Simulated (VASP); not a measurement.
# AlRu: single point with PBE

The system is AlRu.

```
CELL_PARAMETERS angstrom
-3.00408 0.00000 -3.00408
0.00000 -3.00408 -3.00408
-3.00408 -3.00408 0.00000
ATOMIC_POSITIONS crystal
Al 0.50000 0.50000 0.50000
Al 0.00000 0.00000 0.00000
Ru 0.28745 0.21255 0.28745
Ru 0.71255 0.78745 0.71255
```

This cell differs from its parent crystal: atoms displaced along a vibrational mode.

```yaml
Program: VASP 6.6.1
Task: single point
Functional: PBE
Potentials_or_basis: VASP PAW PBE potentials, release 64 (Al, Ru_pv)
Cutoff: 520 eV
k_mesh: 18 × 18 × 18
Occupations: gaussian, width 0.15 eV
Spin: no spin polarisation
Dipole_correction: no
Further_INCAR_settings: ALGO = Fast; EDIFF = 1e-07; NBANDS = 25
```

```json
{
 "Pressure": "8.2 GPa",
 "Largest force": "3.603 eV/Å",
 "Band gap on the k mesh": "zero (bands 17 and 18 overlap by 1.72 eV)"
}
```

Forces on the atoms (eV/Å):
```
Al   0.000  0.000  0.000
Al   0.000  0.000  0.000
Ru   3.603  0.000  0.000
Ru  -3.603  0.000  0.000
```

Stress tensor (GPa, compression positive):
```
14.11  0.00  0.00
 0.00  5.32  0.00
 0.00  0.00  5.32
```

Levels at points of the mesh, in eV from the Fermi level:
```
           k point  band 15  band 16  band 17  band 18  band 19  band 20
(0.00, 0.00, 0.00)    -0.12     0.73     1.18     3.32     4.16     4.31
(0.50, 0.00, 0.00)    -1.68    -0.94    -0.80    -0.45     3.44     4.88
(0.50, 0.50, 0.00)    -1.64    -1.33    -1.31     0.80     1.06     1.87
(0.50, 0.00, 0.50)    -1.29    -0.93    -0.93     0.03     0.62     2.25
```

Run time: 6.3 min on 1 thread of AMD EPYC 9R14 (Zen 4), with other jobs on the host, peak memory 0.57 GiB.

Caveat: the cell differs from its parent crystal (atoms displaced along a vibrational mode); the stress differs along the axes, from 5 to 14 GPa; forces of over 1 eV/Å act on the atoms, so gaps and moduli don't describe the material at rest.
